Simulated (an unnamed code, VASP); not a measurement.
## BRu4: VASP beside the unnamed code

```
CELL_PARAMETERS angstrom
4.07600 0.00000 0.00000
-2.03800 3.52992 0.00000
0.00000 0.00000 6.10586
ATOMIC_POSITIONS crystal
B 0.00000 0.00000 0.00000
Ru 0.00000 0.00000 0.68708
Ru 0.00000 0.00000 0.31292
Ru 0.33333 0.66667 0.00000
Ru 0.66667 0.33333 0.00000
```

Alike in both runs: functional PBE; k mesh 6 × 6 × 4; occupations gaussian, width 0.1 eV; no spin polarisation.

The unnamed code relaxed the structure, and its values are those at the end. VASP's run is a single point on that final structure, the one shown.

```csv
,VASP,unnamed code
version,VASP 6.6.1,unnamed code
potentials or method,"VASP PAW PBE potentials, release 64 (B, Ru_pv)","scalar-relativistic, plane waves, PAW"
plane-wave cutoff (eV),520,420
valence electrons in the cell,59,67
```

|  | VASP | unnamed code | unnamed code less VASP |
| --- | --- | --- | --- |
| gap on the k mesh at the Fermi level (eV) | none | none | - |
| pressure (GPa) | 0.1 | -0.1 | -0.14 |
| rms of the force components (eV/Å) | 0.016 | 0.001 | -0.0151 |

A gap of «none» marks a metal or a gap that the smearing closes. VASP's potentials hold 59 valence electrons a cell and the unnamed code's 67, so a difference there can come from the potentials and not from the codes.

Time and hardware:

|  | VASP | unnamed code |
| --- | --- | --- |
| wall time | not given | 47 s |
| run on | 1 core | 1 thread |
| processor | virtual AMD Turin | Intel Xeon at 2.7 GHz |
| launch command | `mpirun -np 1 vasp_std > vasp.out` | `dft run input.yaml --threads 1 --pin off --max-ram 2560MiB --backend cpu --events-out ev --progress --plain --runs-dir out` |

Each run was timed once on a host shared with other jobs, which can slow it. The unnamed code's time covers its whole relaxation, of 11 steps. The unnamed code was a development build. These times show the scale of the cost.
